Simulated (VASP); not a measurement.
A run of VASP 6.6.1:

INCAR

```
PREC = Accurate ; ENCUT = 500
EDIFF = 1E-6 ; ISMEAR = 0
SIGMA = 0.01 ; LREAL = F
LASPH = T ; NELM = 120
ALGO = Normal ; ISIF = 2
LWAVE = F ; LCHARG = F
GGA = PE ; NBANDS = 17
GGA_COMPAT = F
```

File KPOINTS:

```
regular mesh
0
Gamma
  10 10 10
```

Contents of POSCAR:

```
SnTe
1.0
    0.0000000000      3.1740960546      3.1740960546
    3.1740960546      0.0000000000      3.1740960546
    3.1740960546      3.1740960546      0.0000000000
Sn Te
1 1
Direct
    0.0000000000      0.0000000000      0.0000000000
    0.5000000000      0.5000000000      0.5000000000
```

Potentials or basis: VASP PAW PBE potentials, release 64 (Sn_d, Te).

Command:

```sh
$ cat potpaw_PBE.64/Sn_d/POTCAR potpaw_PBE.64/Te/POTCAR > POTCAR
$ mpirun -np 1 vasp_std > vasp.out
```

Hardware: 1 thread of Intel Xeon 8481C, on a shared host.

Q: How long does it take, and how much memory?

A: Wall time 40 s on 1 thread of Intel Xeon 8481C, with other jobs on the host, peak memory 0.23 GiB. Counts: scf iterations 12, k points 47.
